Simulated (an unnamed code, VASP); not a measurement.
## Na3Cl in VASP and in the unnamed code

Contents of INCAR:

```
ALGO = Normal
EDIFF = 1E-6
ENCUT = 520
GGA = PS
ISIF = 2
ISMEAR = -1
LASPH = True
LCHARG = True
LELF = True
LREAL = False
LVHAR = True
LWAVE = False
NBANDS = 22
NELM = 60
PREC = Accurate
SIGMA = 0.05
```

Contents of KPOINTS:

```
k-points
0
Gamma
  8 8 3
```

The input POSCAR:

```
Na3Cl
1.0
    3.4630168775      0.0000000000      0.0000000000
    0.0000000000      3.4630168775      0.0000000000
    0.0000000000      0.0000000000      9.4232924039
Cl Na
1 3
Direct
    0.0000000000      0.0000000000      0.0000000000
    0.5000000000      0.5000000000      0.1743329800
    0.5000000000      0.5000000000      0.8256670200
    0.0000000000      0.0000000000      0.5000000000
```

Contents of input.yaml:

```yaml
crystal:
  lattice:
    - [3.4630168775, 0.0, 0.0]
    - [0.0, 3.4630168775, 0.0]
    - [0.0, 0.0, 9.4232924039]
  atoms:
    - { symbol: Cl, position: [0.0, 0.0, 0.0] }
    - { symbol: Na, position: [0.5, 0.5, 0.17433298] }
    - { symbol: Na, position: [0.5, 0.5, 0.82566702] }
    - { symbol: Na, position: [0.0, 0.0, 0.5] }
kpoints:
  mp_grid: { grid: [8, 8, 3] }
scf:
  occupations: { method: fermi_dirac, width: 0.05 }
hamiltonian:
  xc: pbesol
  pseudopotentials: { kind: all_electron, lapw: { basis_error: 0.001 } }
output:
  forces: true
  stress: true
  eigenvalues: true
```

Change from the starting cell: volume scaled by 0.98.

Alike in both runs: task single point; functional PBEsol; k mesh 8 × 8 × 3; occupations fermi-dirac, width 0.05 eV; no spin polarisation.

|  | VASP | unnamed code |
| --- | --- | --- |
| version | VASP 6.6.1 | unnamed code |
| potentials or method | VASP PAW PBE potentials, release 64 (Cl, Na_pv), cutoff 520 eV | all-electron LAPW, scalar-relativistic |

The unnamed code gave:

* gap on the k mesh at the Fermi level (eV): none
* pressure (GPa): 0.4
* traceless stress, the component that is largest in VASP (GPa): -0.06
* rms of the force components (eV/Å): 0.039

Q: Estimate VASP's values.

A: gap on the k mesh at the Fermi level (eV): none; pressure (GPa): 0.4; traceless stress, the component that is largest in VASP (GPa): -0.06; rms of the force components (eV/Å): 0.041.

VASP's potentials were made for PBE, not for PBEsol. Atom by atom the forces differ by 0.002 eV/Å (rms over components). A gap of «none» marks a metal or a gap that the smearing closes. The unnamed code ran all-electron here, and VASP with PAW potentials.

Cost of the runs:

|  | VASP | unnamed code |
| --- | --- | --- |
| wall time | not given | 5.3 s |
| run on | 1 core | 2 threads |
| processor | Intel Xeon 8259CL | Arm Neoverse V2 |
| launch command | `mpirun -np 1 vasp_std > vasp.out` | `dft run input.yaml --threads 2 --pin off --max-ram 8192MiB --backend cpu --events-out ev --progress --plain --runs-dir out` |

Each run was timed once on a host shared with other jobs, which can slow it. A run may also have computed things that aren't shown. The unnamed code was a development build. These times show the scale of the cost.
